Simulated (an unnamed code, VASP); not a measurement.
**Ba in VASP and in the unnamed code**

POSCAR

```
Ba
1.0
    1.9256750000     -3.5952500000      0.0000000000
    1.9256750000      3.5952500000      0.0000000000
    0.0000000000      0.0000000000      5.5290000000
Ba
1
Direct
    0.0000000000      0.0000000000      0.0000000000
```

Contents of INCAR.step1:

```
PREC = Accurate ; ENCUT = 520
ISMEAR = 0 ; SIGMA = 0.15
LREAL = False ; LASPH = True
NELM = 80 ; NBANDS = 11
GGA = PE ; ALGO = Normal
EDIFF = 1E-4 ; LWAVE = True
LCHARG = False
```

Contents of INCAR.step2:

```
PREC = Accurate ; ENCUT = 520
EDIFF = 1E-6 ; ISMEAR = 0
SIGMA = 0.15 ; LREAL = False
LASPH = True ; NELM = 80
ALGO = Normal ; ISIF = 2
LWAVE = False ; LCHARG = False
METAGGA = R2SCAN ; LMIXTAU = True
NBANDS = 11 ; ISTART = 1
```

File KPOINTS:

```
regular mesh
0
Gamma
  14 14 8
```

Input for the unnamed code:

```yaml
crystal:
  lattice:
    - [1.925675, -3.59525, 0.0]
    - [1.925675, 3.59525, 0.0]
    - [0.0, 0.0, 5.529]
  atoms:
    - { symbol: Ba, position: [0.0, 0.0, 0.0] }
basis:
  ecutwfc: 500
kpoints:
  mp_grid: { grid: [14, 14, 8] }
hamiltonian:
  xc: r2scan
scf:
  occupations: { method: gaussian, width: 0.15 }
output:
  forces: true
  stress: true
  eigenvalues: true
```

Change from the starting cell: strain -0.015 along x and y, -0.030 along z, atoms carried along.

Alike in both runs: task single point; functional r2SCAN; k mesh 14 × 14 × 8; occupations gaussian, width 0.15 eV; no spin polarisation.

```csv
,VASP,unnamed code
version,VASP 6.6.1,unnamed code
potentials or method,"VASP PAW PBE potentials, release 64 (Ba_sv)","scalar-relativistic, plane waves, PAW"
plane-wave cutoff (eV),520,500
valence electrons in the cell,10,10
```

```csv
,VASP,unnamed code,unnamed code less VASP
gap on the k mesh at the Fermi level (eV),none,none,-
pressure (GPa),0.8,0.7,-0.09
"traceless stress, the component that is largest in VASP (GPa)",-3.50,-3.42,+0.087
```

VASP's potentials were made for PBE, not for r2SCAN. A gap of «none» marks a metal or a gap that the smearing closes.

Neither program's run includes spin-orbit coupling.

How long it took:

- unnamed code: 37 s of wall time on 1 thread of an Arm Neoverse V1, started by `dft run input.yaml --threads 1 --pin off --max-ram 2560MiB --backend cpu --events-out ev --progress --plain --runs-dir out`.

Each run was timed once on a shared host, so it is rough. A time includes anything else that the run computed. The unnamed code was a development build. These times show the scale of the cost.
